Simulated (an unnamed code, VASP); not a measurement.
Two plane-wave programs on Si2As

File INCAR:

```
SYSTEM = Si2As
  PREC = Accurate
  ENCUT = 600
  EDIFF = 1E-7
  ISMEAR = 0
  SIGMA = 0.1
  LREAL = .False.
  LASPH = .True.
  NELM = 60
  ALGO = Normal
  ISIF = 3
  LWAVE = .False.
  LCHARG = .False.
  GGA = PE
  IBRION = 2
  NSW = 90
  EDIFFG = -0.04
```

KPOINTS

```
regular mesh
0
Gamma
  6 6 6
  0 0 0
```

Contents of POSCAR:

```
Si2As
1.0
    0.0000000000      2.9145197069      2.9145197069
    2.9145197069      0.0000000000      2.9145197069
    2.9145197069      2.9145197069      0.0000000000
Si As
2 1
Direct
    0.2500000000      0.2500000000      0.2500000000
    0.7500000000      0.7500000000      0.7500000000
    0.0000000000      0.0000000000      0.0000000000
```

Input for the unnamed code:

```yaml
crystal:
  lattice:
    - [0.0, 2.9145197069, 2.9145197069]
    - [2.9145197069, 0.0, 2.9145197069]
    - [2.9145197069, 2.9145197069, 0.0]
  atoms:
    - { symbol: Si, position: [0.25, 0.25, 0.25] }
    - { symbol: Si, position: [0.75, 0.75, 0.75] }
    - { symbol: As, position: [0.0, 0.0, 0.0] }
basis:
  ecutwfc: 420
kpoints:
  mp_grid: { grid: [6, 6, 6] }
hamiltonian:
  xc: pbe
scf:
  occupations: { method: gaussian, width: 0.1 }
  lower_state_search: "off"
output:
  forces: true
  stress: true
  eigenvalues: true
relax:
  adjacent_minimum: "off"
  f_tol: 0.04
  max_steps: 70
  cell: { stress_tol: 0.4 }
```

Alike in both runs: task relaxation of cell and atoms; functional PBE; k mesh 6 × 6 × 6; occupations gaussian, width 0.1 eV; no spin polarisation.

|  | VASP | unnamed code |
| --- | --- | --- |
| version | VASP 6.6.1 | unnamed code |
| potentials or method | VASP PAW PBE potentials, release 64 (Si, As), cutoff 600 eV | scalar-relativistic, plane waves, PAW |
| valence electrons in the cell | 13 | 23 |

The unnamed code gave:

* gap on the k mesh at the Fermi level, each at its own relaxed structure (eV): none
* relaxed volume (Å³/atom): 19.36
* relaxed length of the cell vector where the two differ most in proportion (Å): 4.347

Question: Which values does VASP return?

Answer: gap on the k mesh at the Fermi level, each at its own relaxed structure (eV): none; relaxed volume (Å³/atom): 19.32; relaxed length of the cell vector where the two differ most in proportion (Å): 4.344.

A gap of «none» marks a metal or a gap that the smearing closes. VASP's potentials hold 13 valence electrons a cell and the unnamed code's 23, so a difference there can come from the potentials and not from the codes.

Noted on VASP's run: the volume moved by over 15 %.

Time and hardware:

|  | unnamed code | VASP |
| --- | --- | --- |
| wall time | 4.7 s | not given |
| run on | 1 thread | 1 core |
| processor | Intel Xeon Platinum 8488C (Sapphire Rapids) | Intel Xeon Platinum 8488C (Sapphire Rapids) |
| launch command | `dft run input.yaml --threads 1 --pin off --max-ram 2560MiB --backend cpu --events-out ev --progress --plain --runs-dir out` | `mpirun -np 1 vasp_std > vasp.out` |

Each run was timed once on a host shared with other jobs, which can slow it. The unnamed code's time covers its whole relaxation, of 5 steps. The unnamed code was a development build. These times show the scale of the cost.
